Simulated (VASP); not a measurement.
Set up this calculation in VASP 6.6.1, as the native input.

```
Task                   : single point
Functional             : PBE
Potentials or basis    : VASP PAW PBE potentials, release 64 (Si, Ni, H)
Cutoff                 : 520 eV
k mesh                 : 2 × 2 × 2
Occupations            : methfessel-paxton, width 0.1 eV
Spin                   : no spin polarisation
Dipole correction      : no
Further INCAR settings : LREAL = Auto; ALGO = Normal; EDIFF = 1e-06; NBANDS = 134
```

The structure of Si16Ni16H (a cell with a defect) lies in POSCAR:

```
Si16Ni16H
1.0
   -5.1384090200      3.3970617200      5.5985037800
    5.1384090200     -3.3970617200      5.5985037800
    5.1384090200      3.3970617200     -5.5985037800
Si Ni H
16 16 1
Direct
    0.1681313300      0.2091202600      0.7775194900
    0.1801838700      0.7040060700      0.2494772900
    0.6737533600      0.2087273100      0.2879741400
    0.6698474800      0.7079894000      0.7869652400
    0.3396213900      0.2908511200      0.2161087500
    0.3272915200      0.7959351300      0.7439001500
    0.8336476700      0.2910670000      0.7053519400
    0.8380107200      0.7920041500      0.2067012700
    0.3393948600      0.1241602500      0.5412820500
    0.3315114700      0.6191347500      0.0326327200
    0.8335471100      0.1189148100      0.0340653800
    0.8357017800      0.6176873700      0.5266047000
    0.1683275100      0.3757619800      0.4522974100
    0.1759829000      0.8806124500      0.9607574200
    0.6739920300      0.3809786300      0.9593803100
    0.6719760400      0.8822643000      0.4669308300
    0.4693378900      0.1003339400      0.8790522500
    0.4771348500      0.5953971200      0.3789508600
    0.9714533800      0.0968757400      0.3754173300
    0.9595726000      0.5952030400      0.8587272600
    0.0382472700      0.3994811500      0.1143908800
    0.0305148100      0.9046059200      0.6145904200
    0.5361752000      0.4031447200      0.6181808200
    0.5480150100      0.9045559600      0.1346431000
    0.0363034500      0.4136817100      0.6245781800
    0.0353764600      0.9144162500      0.1244353400
    0.5318699200      0.4103062200      0.1239082100
    0.5370628200      0.9141595500      0.6304706400
    0.4712456700      0.0861139000      0.3687768700
    0.4723842800      0.5856588700      0.8692793000
    0.9757997100      0.0896516600      0.8696436800
    0.9705522800      0.5856335700      0.3629520200
    0.2537506000      0.7494279400      0.4966805300
```

One way to write it, as run:

INCAR

```
ALGO = Normal
EDIFF = 1E-6
ENCUT = 520
GGA = PE
ISIF = 2
ISMEAR = 1
LASPH = T
LCHARG = F
LREAL = Auto
LUSENCCL = F
LWAVE = F
NBANDS = 134
NELM = 60
PREC = Accurate
SIGMA = 0.1
```

KPOINTS

```
k-points
0
Gamma
  2 2 2
```

Potentials or basis: VASP PAW PBE potentials, release 64 (Si, Ni, H).

Command:

```sh
$ cat potpaw_PBE.64/Si/POTCAR potpaw_PBE.64/Ni/POTCAR potpaw_PBE.64/H/POTCAR > POTCAR
$ mpirun -np 1 vasp_std > vasp.out
```

Results of the run:

```yaml
Pressure: 1.6 GPa
Largest_force: 0.468 eV/Å
Band_gap_on_the_k_mesh: zero (an odd number of electrons rules out a gap without spin polarisation)
```

Caveat: the k points lie up to 0.54 Å⁻¹ apart, too coarse for converged energies and pressures of a metal; an odd number of electrons without spin polarisation forces a metal; a magnetic or distorted state may lie lower.

It took 3.4 min on 1 × NVIDIA H100 80GB with 1 thread of AMD EPYC 7R13 Processor (Zen 3) (shared host), peak memory 1.7 GiB.
